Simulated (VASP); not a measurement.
Crystal: Ti2S.

```
CELL_PARAMETERS angstrom
1.51661 0.87561 5.87207
-1.51661 0.87561 5.87207
0.00000 -1.75123 5.87207
ATOMIC_POSITIONS crystal
Ti 0.74840 0.74840 0.74840
Ti 0.58490 0.58490 0.58490
S 0.00000 0.00000 0.00000
```

```yaml
Program: VASP 6.6.1
Task: relaxation of cell and atoms
Functional: PBE
Potentials_or_basis: VASP PAW PBE potentials, release 64 (Ti_sv, S)
Cutoff: 600 eV
k_mesh: 6 × 6 × 6
Occupations: gaussian, width 0.1 eV
Spin: no spin polarisation
```

At the start: pressure 21.5 GPa; volume 15.60 Å³/atom.

Task: How do energy, volume and symmetry change on relaxing?

Result: Over 16 steps the energy falls by 429.4 meV/atom and the volume is 16.08 Å³/atom (+3.1 %); space group R3m (No. 160, to 0.05 Å).

Step by step:
| step | energy change (eV) | largest force (eV/Å) | pressure (GPa) | volume (Å³) |
| --- | --- | --- | --- | --- |
| 1 | 0.0000 | 4.1042 | 21.53 | 46.79 |
| 2 | -0.0699 | 0.1691 | -18.30 | 62.46 |
| 3 | -0.7176 | 1.0803 | -5.89 | 53.68 |
| 4 | -0.7197 | 1.1680 | -5.05 | 53.33 |
| 5 | -0.9957 | 1.1458 | -3.29 | 51.12 |
| 6 | -1.0098 | 0.9487 | 13.05 | 44.53 |
| 7 | -1.1968 | 1.0576 | 1.46 | 48.48 |
| 8 | -1.2223 | 0.4444 | 6.75 | 46.36 |
| 9 | -1.2380 | 0.7249 | 4.56 | 47.14 |
| 10 | -1.2297 | 0.7861 | -2.27 | 49.30 |
| 11 | -1.2788 | 0.0507 | 0.70 | 48.16 |
| 12 | -1.2868 | 0.0766 | -0.68 | 48.58 |
| 13 | -1.2869 | 0.0741 | -0.63 | 48.55 |
| 14 | -1.2879 | 0.0609 | 0.26 | 48.14 |
| 15 | -1.2879 | 0.0620 | 0.17 | 48.20 |
| 16 | -1.2882 | 0.0188 | -0.01 | 48.24 |

Final structure:
```xyz
3
Lattice="1.5855 0.9154 5.5394 -1.5855 0.9154 5.5394 0.0000 -1.8308 5.5394" Properties=species:S:1:pos:R:3 pbc="T T T"
Ti    0.0000    0.0000   12.7291
Ti    0.0000    0.0000    9.4180
S     0.0000    0.0000    0.0097
```

Caveat: the k points lie up to 0.39 Å⁻¹ apart in the final cell.

Run time: the PBE cell relaxation behind this (3 atoms in its input) took 22 min of wall time on one MPI rank of Intel Xeon 6975P-C (Granite Rapids). Launch command: `mpirun -np 1 vasp_std > vasp.out`. The host was shared, so the time is rough.
